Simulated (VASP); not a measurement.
# Ca7MoO8 (Fm-3m) in VASP: a series of runs

Ca7MoO8 is run at these levels: PBEsol+U; tasks: single point.

All numbers are computed with VASP 6.6.1; they aren't measurements. Logs are shortened: lines on timing, memory, paths and dates and some standing lists are left out, and cuts for length are marked.

### 1 The cell of the first run

Symmetry: Fm-3m, No. 225, cubic system. Conventional cell: a = 9.630 Å, b = 9.630 Å, c = 9.630 Å, α = 90.00°, β = 90.00°, γ = 90.00°. Within 3.1 Å of Mo (site symmetry m-3m) lie 6 O at 2.33 Å. Ca (site symmetry mmm) has 6 O at 2.41 Å within 3.2 Å. Ca (site symmetry m-3m) has 6 O at 2.48 Å and 12 Ca at 3.40 Å within 3.5 Å. Within 3.2 Å of O (site symmetry -43m) lie 6 Ca at 2.41 Å. O (site symmetry 4mm) has 1 Mo at 2.33 Å and 5 Ca at 2.41 to 2.48 Å within 3.1 Å.

### 2 Single point, PBEsol+U, collinear spin

Input file INCAR:

```
ALGO = Normal ; EDIFF = 1E-7
ENCUT = 520 ; GGA = PS
ISIF = 2 ; ISMEAR = 0
ISPIN = 2 ; LASPH = True
LCHARG = False ; LDAU = True
LDAUJ = 0 0 0 ; LDAUL = 2 -1 -1
LDAUPRINT = 1 ; LDAUTYPE = 2
LDAUU = 2 0 0 ; LMAXMIX = 4
LORBIT = 11 ; LREAL = Auto
LWAVE = False ; MAGMOM = 4 0 0 0 0 0 0 0 0 0 0 0 0 0 0 0
NBANDS = 84 ; NELM = 150
PREC = Accurate ; SIGMA = 0.05
```

Input file KPOINTS:

```
k-points
0
Gamma
  3 3 3
```

Input file POSCAR:

```
Ca7MoO8
1.0
    0.0000000000      4.8150000000      4.8150000000
    4.8150000000      0.0000000000      4.8150000000
    4.8150000000      4.8150000000      0.0000000000
Mo Ca O
1 7 8
Direct
    0.0000000000      0.0000000000      1.0000000000
    0.0000000000      0.0000000000      0.5000000000
    0.0000000000      0.5000000000      0.0000000000
    0.0000000000      0.5000000000      0.5000000000
    0.5000000000      0.0000000000      0.0000000000
    0.5000000000      0.0000000000      0.5000000000
    0.5000000000      0.5000000000      0.0000000000
    0.5000000000      0.5000000000      0.5000000000
    0.2500000000      0.2500000000      0.2500000000
    0.2420323557      0.2420323557      0.7579676443
    0.2420323557      0.7579676443      0.2420323557
    0.2420323557      0.7579676443      0.7579676443
    0.7579676443      0.2420323557      0.2420323557
    0.7579676443      0.2420323557      0.7579676443
    0.7579676443      0.7579676443      0.2420323557
    0.7500000000      0.7500000000      0.7500000000
```

Potentials or basis: VASP PAW PBE potentials, release 64 (Mo_sv, Ca_sv, O).

Started as:

```sh
cat potpaw_PBE.64/Mo_sv/POTCAR potpaw_PBE.64/Ca_sv/POTCAR potpaw_PBE.64/O/POTCAR > POTCAR
mpirun -np 1 vasp_std > vasp.out
```

OUTCAR:

```text
EDIFF = 1E-7
   ENCUT = 520
   GGA = PS
   ISIF = 2
   ISMEAR = 0
   ISPIN = 2
   LASPH = True
   LORBIT = 11
   LREAL = Auto
   NELM = 150
   PREC = Accurate

 ion  position               nearest neighbor table
   1  0.000  0.000  0.000-  10 2.33  11 2.33  12 2.33  13 2.33  14 2.33  15 2.33
   2  0.000  0.000  0.500-   9 2.41  16 2.41  12 2.41  13 2.41  14 2.41  11 2.41
   3  0.000  0.500  0.000-   9 2.41  16 2.41  12 2.41  13 2.41  15 2.41  10 2.41
   4  0.000  0.500  0.500-   9 2.41  16 2.41  11 2.41  14 2.41  15 2.41  10 2.41
   5  0.500  0.000  0.000-   9 2.41  16 2.41  11 2.41  14 2.41  15 2.41  10 2.41
   6  0.500  0.000  0.500-   9 2.41  16 2.41  12 2.41  13 2.41  15 2.41  10 2.41
[... 8 lines left out ...]
  15  0.758  0.758  0.242-   1 2.33   3 2.41   4 2.41   5 2.41   6 2.41   8 2.48
  16  0.750  0.750  0.750-   2 2.41   3 2.41   4 2.41   5 2.41   6 2.41   7 2.41

  LATTYP: Found a face centered cubic cell.
 ALAT       =     9.6300000000

  Lattice vectors:

 A1 = (   0.0000000000,   4.8150000000,   4.8150000000)
 A2 = (   4.8150000000,   0.0000000000,   4.8150000000)
 A3 = (   4.8150000000,   4.8150000000,   0.0000000000)

Analysis of symmetry for initial positions (statically):
=====================================================================
 Subroutine PRICEL returns:
 Original cell was already a primitive cell.

 Routine SETGRP: Setting up the symmetry group for a
 face centered cubic supercell.

 Subroutine GETGRP returns: Found 48 space group operations
 (whereof 48 operations were pure point group operations)
 out of a pool of 48 trial point group operations.

The static configuration has the point symmetry O_h .

Analysis of symmetry for dynamics (positions and initial velocities):
=====================================================================
 Subroutine PRICEL returns:
 Original cell was already a primitive cell.

 Routine SETGRP: Setting up the symmetry group for a
 face centered cubic supercell.

 Subroutine GETGRP returns: Found 48 space group operations
 (whereof 48 operations were pure point group operations)
 out of a pool of 48 trial point group operations.

The dynamic configuration has the point symmetry O_h .

Analysis of structural, dynamic, and magnetic symmetry:
=====================================================================
 Subroutine PRICEL returns:
 Original cell was already a primitive cell.

 Routine SETGRP: Setting up the symmetry group for a
 face centered cubic supercell.

 Subroutine GETGRP returns: Found 48 space group operations
 (whereof 48 operations were pure point group operations)
 out of a pool of 48 trial point group operations.

The overall configuration has the point symmetry O_h .

 Subroutine INISYM returns: Found 48 space group operations
 (whereof 48 operations are pure point group operations),
 and found     1 'primitive' translations

----------------------------------------------------------------------------------------

                                     Primitive cell

  volume of cell :     223.2641

  direct lattice vectors                    reciprocal lattice vectors
     0.000000000  4.815000000  4.815000000    -0.103842160  0.103842160  0.103842160
     4.815000000  0.000000000  4.815000000     0.103842160 -0.103842160  0.103842160
     4.815000000  4.815000000  0.000000000     0.103842160  0.103842160 -0.103842160

  length of vectors
     6.809438303  6.809438303  6.809438303     0.179859897  0.179859897  0.179859897

  position of ions in fractional coordinates (direct lattice)
     0.000000000  0.000000000  0.000000000
     0.000000000  0.000000000  0.500000000
     0.000000000  0.500000000  0.000000000
     0.000000000  0.500000000  0.500000000
     0.500000000  0.000000000  0.000000000
     0.500000000  0.000000000  0.500000000
[... 8 lines left out ...]
     0.757967644  0.757967644  0.242032356
     0.750000000  0.750000000  0.750000000

  ion indices of the primitive-cell ions
   primitive index   ion index
                 1           1
                 2           2
[... 99 lines left out ...]
   LRPA    =     F    only Hartree local field effects (RPA)
 spin polarized calculation
 Gauss-broadening in eV      SIGMA  =   0.05
  energy-cutoff  :      520.00
  volume of cell :      223.26
 maximum number of plane-waves:      6046
 NGX is ok and might be reduce to    50

atom =   1  type =  1  l = 2

 onsite density matrix

spin component  1

  0.8108 -0.0000  0.0000  0.0000  0.0000
 -0.0000  0.8108 -0.0000 -0.0000  0.0000
  0.0000 -0.0000  0.2007  0.0000 -0.0000
  0.0000 -0.0000  0.0000  0.8108 -0.0000
  0.0000  0.0000 -0.0000 -0.0000  0.2007

spin component  2

  0.2007  0.0000 -0.0000 -0.0000  0.0000
  0.0000  0.2007 -0.0000  0.0000 -0.0000
 -0.0000 -0.0000  0.1634 -0.0000 -0.0000
 -0.0000  0.0000 -0.0000  0.2007  0.0000
  0.0000 -0.0000 -0.0000  0.0000  0.1634

 occupancies and eigenvectors

  o =  0.1634  v =  0.0000  0.0000  0.0000  0.0000  0.0000  0.0000 -0.0000 -0.9991  0.0000 -0.0422      0.0000  0.0000  0.0000  0.0000  0.0000  0.0000  0.0000  0.0000  0.0000  0.0000
  o =  0.1634  v =  0.0000  0.0000  0.0000  0.0000  0.0000  0.0000 -0.0000 -0.0422 -0.0000  0.9991      0.0000  0.0000  0.0000  0.0000  0.0000  0.0000  0.0000  0.0000  0.0000  0.0000
  o =  0.2007  v =  0.0000  0.0000  0.0000  0.0000  0.0000  1.0000  0.0000  0.0000  0.0000  0.0000      0.0000  0.0000  0.0000  0.0000  0.0000  0.0000  0.0000  0.0000  0.0000  0.0000
  o =  0.2007  v =  0.0000  0.0000  0.0000  0.0000  0.0000  0.0000 -0.0194 -0.0000 -0.9998 -0.0000      0.0000  0.0000  0.0000  0.0000  0.0000  0.0000  0.0000  0.0000  0.0000  0.0000
  o =  0.2007  v =  0.0000  0.0000  0.0000  0.0000  0.0000  0.0000 -0.9998  0.0000  0.0194 -0.0000      0.0000  0.0000  0.0000  0.0000  0.0000  0.0000  0.0000  0.0000  0.0000  0.0000
  o =  0.2007  v =  0.0000  0.0000 -0.9998 -0.0000 -0.0222  0.0000  0.0000  0.0000  0.0000  0.0000      0.0000  0.0000  0.0000  0.0000  0.0000  0.0000  0.0000  0.0000  0.0000  0.0000
  o =  0.2007  v =  0.0000  0.0000 -0.0222  0.0000  0.9998  0.0000  0.0000  0.0000  0.0000  0.0000      0.0000  0.0000  0.0000  0.0000  0.0000  0.0000  0.0000  0.0000  0.0000  0.0000
  o =  0.8108  v =  0.0000  0.9649  0.0000 -0.2625 -0.0000  0.0000  0.0000  0.0000  0.0000  0.0000      0.0000  0.0000  0.0000  0.0000  0.0000  0.0000  0.0000  0.0000  0.0000  0.0000
  o =  0.8108  v =  0.0000  0.2625 -0.0000  0.9649 -0.0000  0.0000  0.0000  0.0000  0.0000  0.0000      0.0000  0.0000  0.0000  0.0000  0.0000  0.0000  0.0000  0.0000  0.0000  0.0000
  o =  0.8108  v =  1.0000  0.0000  0.0000  0.0000  0.0000  0.0000  0.0000  0.0000  0.0000  0.0000      0.0000  0.0000  0.0000  0.0000  0.0000  0.0000  0.0000  0.0000  0.0000  0.0000

 number of electron     132.0000002 magnetization       1.9999996

 Free energy of the ion-electron system (eV)
  ---------------------------------------------------
  ext. energy  EPLUGINS =         0.00000000
  ---------------------------------------------------
  free energy    TOTEN  =      -109.46796106 eV

  energy without entropy =     -109.45941211  energy(sigma->0) =     -109.46368659

 E-fermi :   6.0902     XC(G=0): -10.8775

 val. band max:        6.0775135754   @ k =   0.3333   0.0000   0.0000
 cond. band min:       6.2679831130   @ k =  -0.3333   0.3333   0.0000
 fundamental gap:      0.1904695376
 Fermi energy:         6.0901758212

 spin component 1

 k-point     1 :       0.0000    0.0000    0.0000
  band No.  band energies     occupation
      1     -56.6910      1.00000
      2     -35.4646      1.00000
      3     -34.6399      1.00000
      4     -34.5707      1.00000
      5     -34.5707      1.00000
      6     -34.5707      1.00000
[... 313 lines left out ...]
     77       9.0528      0.00000
     78       9.2748      0.00000
 Fermi energy:         6.0901758212

 spin component 2

 k-point     1 :       0.0000    0.0000    0.0000
  band No.  band energies     occupation
      1     -55.4655      1.00000
      2     -35.4980      1.00000
      3     -34.6547      1.00000
      4     -34.5854      1.00000
      5     -34.5854      1.00000
      6     -34.5854      1.00000
[... 313 lines left out ...]
     77       9.1119      0.00000
     78       9.2733      0.00000
 [bands above 78 left out]

------------------------ aborting loop because EDIFF is reached ----------------------------------------

  FORCE on cell =-STRESS in cart. coord.  units (eV):
  Direction    XX          YY          ZZ          XY          YZ          ZX
  --------------------------------------------------------------------------------------
  -------------------------------------------------------------------------------------
  Total      -10.9430981    -10.9430981    -10.9430981     -0.0000000     -0.0000000     -0.0000000
  in kB      -78.5293506    -78.5293506    -78.5293506     -0.0000000     -0.0000000     -0.0000000
  external PRESSURE =     -78.5293506 kB  Pullay stress =       0.0000000 kB

 VOLUME and BASIS-vectors are now :
 -----------------------------------------------------------------------------
  energy-cutoff  :      520.00
  volume of cell :      223.26
      direct lattice vectors                 reciprocal lattice vectors
     0.000000000  4.815000000  4.815000000    -0.103842160  0.103842160  0.103842160
     4.815000000  0.000000000  4.815000000     0.103842160 -0.103842160  0.103842160
     4.815000000  4.815000000  0.000000000     0.103842160  0.103842160 -0.103842160

 POSITION                                       TOTAL-FORCE (eV/Angst)
 -----------------------------------------------------------------------------------
      0.00000      0.00000      0.00000         0.000000     -0.000000      0.000000
      2.40750      2.40750      0.00000         0.000000     -0.000000      0.000000
      2.40750      0.00000      2.40750         0.000000     -0.000000      0.000000
      4.81500      2.40750      2.40750         0.000000     -0.000000      0.000000
      0.00000      2.40750      2.40750        -0.000000     -0.000000      0.000000
      2.40750      4.81500      2.40750        -0.000000     -0.000000      0.000000
[... 8 lines left out ...]
      4.81500      4.81500      7.29923         0.000000     -0.000000      0.014624
      7.22250      7.22250      7.22250         0.000000     -0.000000      0.000000
 -----------------------------------------------------------------------------------
    total drift:                                0.000000      0.000000      0.000000

  FREE ENERGIE OF THE ION-ELECTRON SYSTEM (eV)
  ---------------------------------------------------
  free  energy   TOTEN  =      -109.4679610642 eV

  energy  without entropy=     -109.4594121120  energy(sigma->0) =     -109.46368659

 total charge

# of ion       s       p       d       tot
------------------------------------------
    1        2.188   6.090   3.724  12.002
    2        2.039   5.873   0.315   8.227
    3        2.039   5.873   0.315   8.227
    4        2.039   5.873   0.315   8.227
    5        2.039   5.873   0.315   8.227
    6        2.039   5.873   0.315   8.227
[... 8 lines left out ...]
   15        1.544   3.408   0.000   4.952
   16        1.545   3.425   0.000   4.971
--------------------------------------------------
tot         28.804  74.482   5.911 109.198

 magnetization (x)

# of ion       s       p       d       tot
------------------------------------------
    1        0.016   0.014   1.893   1.922
    2       -0.000  -0.001  -0.017  -0.017
    3       -0.000  -0.001  -0.017  -0.017
    4       -0.000  -0.001  -0.017  -0.017
    5       -0.000  -0.001  -0.017  -0.017
    6       -0.000  -0.001  -0.017  -0.017
[... 8 lines left out ...]
   15        0.000   0.026   0.000   0.026
   16        0.000   0.003   0.000   0.003
--------------------------------------------------
tot          0.016   0.172   1.756   1.944
```

Wall time 10 min (1 thread of Intel Xeon Platinum 8488C (Sapphire Rapids), shared host); peak memory 0.54 GiB.

What came out:

* Free energy: -109.4680 eV
* Pressure: -7.9 GPa
* Largest force: 0.015 eV/Å
* Band gap on the k mesh: zero (filled and empty bands overlap)
* Net moment: 2.00 μB per cell
* Site moments: Mo +1.92; Ca -0.02, -0.04 (each value once); O +0.00, +0.03 (each value once) μB
* Valence electrons inside the program's atomic spheres: Mo 12.00; Ca 8.23, 8.18 (each value once); O 4.97, 4.95 (each value once)

Forces in eV/Å, atoms in the order of the input:
```
Mo   0.000  0.000  0.000
Ca   0.000  0.000  0.000
Ca   0.000  0.000  0.000
Ca   0.000  0.000  0.000
Ca   0.000  0.000  0.000
Ca   0.000  0.000  0.000
Ca   0.000  0.000  0.000
Ca   0.000  0.000  0.000
O    0.000  0.000  0.000
O    0.000  0.000 -0.015
O    0.000 -0.015  0.000
O    0.015  0.000  0.000
O   -0.015  0.000  0.000
O    0.000  0.015  0.000
O    0.000  0.000  0.015
O    0.000  0.000  0.000
```

Eigenvalues of the final occupation matrices:
```tsv
site	spin	trace	eigenvalues
site 1 d	1	2.83	0.20 0.20 0.81 0.81 0.81
site 1 d	2	0.93	0.16 0.16 0.20 0.20 0.20
```

Caveat: the k points lie up to 0.38 Å⁻¹ apart, too coarse for converged energies and pressures of a metal; the PAW data sets were made with another functional, which shifts forces and pressure a little.

### 3 Single point, PBEsol+U, collinear spin

Input file INCAR:

```
PREC = Accurate
ENCUT = 520
EDIFF = 1E-6
ISMEAR = 0
SIGMA = 0.05
LREAL = Auto
LASPH = T
NELM = 150
ALGO = Normal
ISIF = 2
LWAVE = F
LCHARG = F
ISPIN = 2
MAGMOM = 1.53 -0.01 -0.01 -0.01 -0.01 -0.01 -0.01 -0.03 0 0.03 0.03 0.03 0.03 0.03 0.03 0
LORBIT = 11
LMAXMIX = 4
LDAU = T
LDAUTYPE = 2
LDAUL = 2 -1 -1
LDAUU = 2 0 0
LDAUJ = 0 0 0
LDAUPRINT = 1
GGA = PS
NBANDS = 84
```

Input file KPOINTS:

```
regular mesh
0
Gamma
  3 3 3
```

POSCAR is that of step 2.

Potentials or basis: VASP PAW PBE potentials, release 64 (Mo_sv, Ca_sv, O).

Started as:

```sh
cat potpaw_PBE.64/Mo_sv/POTCAR potpaw_PBE.64/Ca_sv/POTCAR potpaw_PBE.64/O/POTCAR > POTCAR
mpirun -np 1 vasp_std > vasp.out
```

It took 9.2 min on 1 thread of Intel Xeon Platinum 8488C (Sapphire Rapids), shared host; peak memory 0.55 GiB.

Results (log left out):

```
Free energy                                           : -109.4680 eV
Pressure                                              : -7.9 GPa
Largest force                                         : 0.015 eV/Å
Band gap on the k mesh                                : zero (filled and empty bands overlap)
Net moment                                            : 2.00 μB per cell
Site moments                                          : Mo +1.92; Ca -0.02, -0.04 (each value once); O +0.00, +0.03 (each value once) μB
Valence electrons inside the program's atomic spheres : Mo 12.00; Ca 8.23, 8.18 (each value once); O 4.97, 4.95 (each value once)
```

Forces in eV/Å, atoms in the order of the input:
```
Mo   0.000  0.000  0.000
Ca   0.000  0.000  0.000
Ca   0.000  0.000  0.000
Ca   0.000  0.000  0.000
Ca   0.000  0.000  0.000
Ca   0.000  0.000  0.000
Ca   0.000  0.000  0.000
Ca   0.000  0.000  0.000
O    0.000  0.000  0.000
O    0.000  0.000 -0.015
O    0.000 -0.015  0.000
O    0.015  0.000  0.000
O   -0.015  0.000  0.000
O    0.000  0.015  0.000
O    0.000  0.000  0.015
O    0.000  0.000  0.000
```

Levels at points of the mesh, in eV from the Fermi level:
Spin up:
| k point | band 65 | band 66 | band 67 | band 68 | band 69 | band 70 |
| --- | --- | --- | --- | --- | --- | --- |
| (0.00, 0.00, 0.00) | -2.23 | -2.23 | -2.23 | 0.50 | 0.89 | 0.89 |
Spin down:
| k point | band 63 | band 64 | band 65 | band 66 | band 67 | band 68 | band 69 | band 70 |
| --- | --- | --- | --- | --- | --- | --- | --- | --- |
| (0.00, 0.00, 0.00) | -3.58 | -3.58 | -0.69 | -0.69 | -0.69 | 0.60 | 1.63 | 1.63 |

Eigenvalues of the final occupation matrices:
| site | spin | trace | eigenvalues |
| --- | --- | --- | --- |
| site 1 d | 1 | 2.83 | 0.20 0.20 0.81 0.81 0.81 |
| site 1 d | 2 | 0.93 | 0.16 0.16 0.20 0.20 0.20 |

Caveat: the k points lie up to 0.38 Å⁻¹ apart, too coarse for converged energies and pressures of a metal; the PAW data sets were made with another functional, which shifts forces and pressure a little.

### 4 Single point, PBEsol+U, collinear spin

Input file INCAR:

```
SYSTEM = Ca7MoO8
PREC     = Accurate       ! precision mode
ENCUT    = 520            ! plane-wave cutoff, eV
EDIFF    = 1E-7           ! SCF threshold, eV
ISMEAR   = 0              ! smearing method
SIGMA    = 0.05           ! smearing width, eV
LREAL    = Auto         
LASPH    = .True.         ! aspherical terms in the spheres
NELM     = 150            ! most SCF steps
ALGO     = Normal         ! electronic algorithm
ISIF     = 2              ! what is computed and relaxed
LWAVE    = .False.        ! write WAVECAR
LCHARG   = .True.         ! write CHGCAR
ISPIN    = 2              ! spin polarisation
MAGMOM   = 4 0 0 0 0 0 0 0 0 0 0 0 0 0 0 0 ! initial moments
LORBIT   = 11             ! projections on sites
LMAXMIX  = 4              ! l up to which the mixer works
LDAU     = .True.         ! DFT+U
LDAUTYPE = 2            
LDAUL    = 2 -1 -1        ! shell
LDAUU    = 2 0 0          ! U, eV
LDAUJ    = 0 0 0        
LDAUPRINT= 1            
GGA      = PS             ! functional
LELF     = .True.         ! ELF
LVHAR    = .True.       
NBANDS   = 84             ! bands
```

Input file KPOINTS:

```
Automatic mesh
0
Gamma
  3 3 3
  0 0 0
```

POSCAR is that of step 3.

Started as:

```sh
cat potpaw_PBE.64/Mo_sv/POTCAR potpaw_PBE.64/Ca_sv/POTCAR potpaw_PBE.64/O/POTCAR > POTCAR
mpirun -np 1 vasp_std > vasp.out
```

It took 9.8 min on 1 thread of Intel Xeon Platinum 8488C (Sapphire Rapids), shared host; peak memory 0.55 GiB.

The run converged. Its results:

```yaml
Free_energy: -109.4680 eV
Pressure: -7.9 GPa
Largest_force: 0.015 eV/Å
Band_gap_on_the_k_mesh: zero (filled and empty bands overlap)
Net_moment: 2.00 μB per cell
Site_moments: Mo +1.92; Ca -0.02, -0.04 (each value once); O +0.00, +0.03 (each value once) μB
Valence_electrons_inside_the_program's_atomic_spheres: Mo 12.00; Ca 8.23, 8.18 (each value once); O 4.97, 4.95 (each value once)
```

Forces on the atoms (eV/Å):
```
Mo   0.000  0.000  0.000
Ca   0.000  0.000  0.000
Ca   0.000  0.000  0.000
Ca   0.000  0.000  0.000
Ca   0.000  0.000  0.000
Ca   0.000  0.000  0.000
Ca   0.000  0.000  0.000
Ca   0.000  0.000  0.000
O    0.000  0.000  0.000
O    0.000  0.000 -0.015
O    0.000 -0.015  0.000
O    0.015  0.000  0.000
O   -0.015  0.000  0.000
O    0.000  0.015  0.000
O    0.000  0.000  0.015
O    0.000  0.000  0.000
```

Levels at points of the mesh, in eV from the Fermi level:
Spin up:
```csv
k point,band 65,band 66,band 67,band 68,band 69,band 70
"(0.00, 0.00, 0.00)",-2.23,-2.23,-2.23,0.50,0.89,0.89
```
Spin down:
```
           k point  band 64  band 65  band 66  band 67  band 68  band 69
(0.00, 0.00, 0.00)    -3.58    -0.69    -0.69    -0.69     0.60     1.63
```

Eigenvalues of the final occupation matrices:
```tsv
site	spin	trace	eigenvalues
site 1 d	1	2.83	0.20 0.20 0.81 0.81 0.81
site 1 d	2	0.93	0.16 0.16 0.20 0.20 0.20
```

Caveat: the k points lie up to 0.38 Å⁻¹ apart, too coarse for converged energies and pressures of a metal; the PAW data sets were made with another functional, which shifts forces and pressure a little.

The gap in the log of VASP goes by the Fermi energy; the results here count the filled bands.